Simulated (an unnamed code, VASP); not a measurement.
**One calculation of Ta2N, two programs**

The input INCAR:

```
SYSTEM = Ta2N
PREC = Accurate
ENCUT = 520
EDIFF = 1E-6
ISMEAR = 0
SIGMA = 0.15
LREAL = .False.
LASPH = .True.
NELM = 100
ALGO = Normal
ISIF = 2
LWAVE = .False.
LCHARG = .False.
GGA = CA
NBANDS = 50
```

The input KPOINTS:

```
regular mesh
0
Gamma
  9 9 8
  0 0 0
```

File POSCAR:

```
Ta2N
1.0
    5.1945250684      0.0000000000      0.0000000000
   -2.5972625342      4.4985906699      0.0000000000
    0.0000000000      0.0000000000      4.9483045802
Ta N
6 3
Direct
    0.6430231761      0.6430231761      0.7526041962
    0.0000000000      0.3569768239      0.7526041962
    0.3569768239      0.0000000000      0.7526041962
    0.3569768239      0.3569768239      0.2473958038
    0.0000000000      0.6430231761      0.2473958038
    0.6430231761      0.0000000000      0.2473958038
    0.6666666667      0.3333333333      0.5000000000
    0.3333333333      0.6666666667      0.5000000000
    0.0000000000      0.0000000000      0.0000000000
```

Input for the unnamed code:

```yaml
crystal:
  lattice:
    - [5.1945250684, 0.0, 0.0]
    - [-2.5972625342, 4.4985906699, 0.0]
    - [0.0, 0.0, 4.9483045802]
  atoms:
    - { symbol: Ta, position: [0.6430231761, 0.6430231761, 0.7526041962] }
    - { symbol: Ta, position: [0.0, 0.3569768239, 0.7526041962] }
    - { symbol: Ta, position: [0.3569768239, 0.0, 0.7526041962] }
    - { symbol: Ta, position: [0.3569768239, 0.3569768239, 0.2473958038] }
    - { symbol: Ta, position: [0.0, 0.6430231761, 0.2473958038] }
    - { symbol: Ta, position: [0.6430231761, 0.0, 0.2473958038] }
    - { symbol: "N", position: [0.6666666667, 0.3333333333, 0.5] }
    - { symbol: "N", position: [0.3333333333, 0.6666666667, 0.5] }
    - { symbol: "N", position: [0.0, 0.0, 0.0] }
basis:
  ecutwfc: 520.0
kpoints:
  mp_grid: { grid: [9, 9, 8] }
hamiltonian:
  xc: lda
  pseudopotentials: { kind: paw, paw: { folder: soft_1 } }
scf:
  occupations: { method: gaussian, width: 0.15 }
output:
  forces: true
  stress: true
  eigenvalues: true
```

Alike in both runs: task single point; functional LDA; k mesh 9 × 9 × 8; occupations gaussian, width 0.15 eV; no spin polarisation.

|  | VASP | unnamed code |
| --- | --- | --- |
| version | VASP 6.6.1 | unnamed code |
| potentials or method | VASP PAW LDA potentials, release 64 (Ta_pv, N), cutoff 520 eV | scalar-relativistic, plane waves, PAW |
| valence electrons in the cell | 81 | 93 |

VASP gave:

| Item | Value |
| --- | --- |
| gap on the k mesh at the Fermi level (eV) | none |
| pressure (GPa) | 5.7 |
| traceless stress, the component that is largest in VASP (GPa) | -3.19 |
| rms of the force components (eV/Å) | 1.599 |

**Question.** Which values does the unnamed code return?

**Answer.** gap on the k mesh at the Fermi level (eV): none; pressure (GPa): 4.1; traceless stress, the component that is largest in VASP (GPa): -3.19; rms of the force components (eV/Å): 1.584.

LDA's correlation is that of Perdew and Zunger in VASP and of Perdew and Wang (1992) in the unnamed code. Atom by atom the forces differ by 0.018 eV/Å (rms over components). A gap of «none» marks a metal or a gap that the smearing closes. VASP's potentials hold 81 valence electrons a cell and the unnamed code's 93, so a difference there can come from the potentials and not from the codes.

Neither program's run includes spin-orbit coupling.

Run times:

|  | unnamed code | VASP |
| --- | --- | --- |
| wall time | 8.4 s | not given |
| run on | 4 threads | 1 core |
| processor | AMD EPYC 7R43 (Zen 3) | Intel Xeon 6975P-C (Granite Rapids) |
| launch command | `dft run input.yaml --threads 4 --pin off --max-ram 8192MiB --backend cpu --events-out ev --progress --plain --runs-dir out` | `mpirun -np 1 vasp_std > vasp.out` |

Each time is that of a single run on a host shared with other jobs, which can slow it. A run may also have computed things that aren't shown. The unnamed code was a development build.
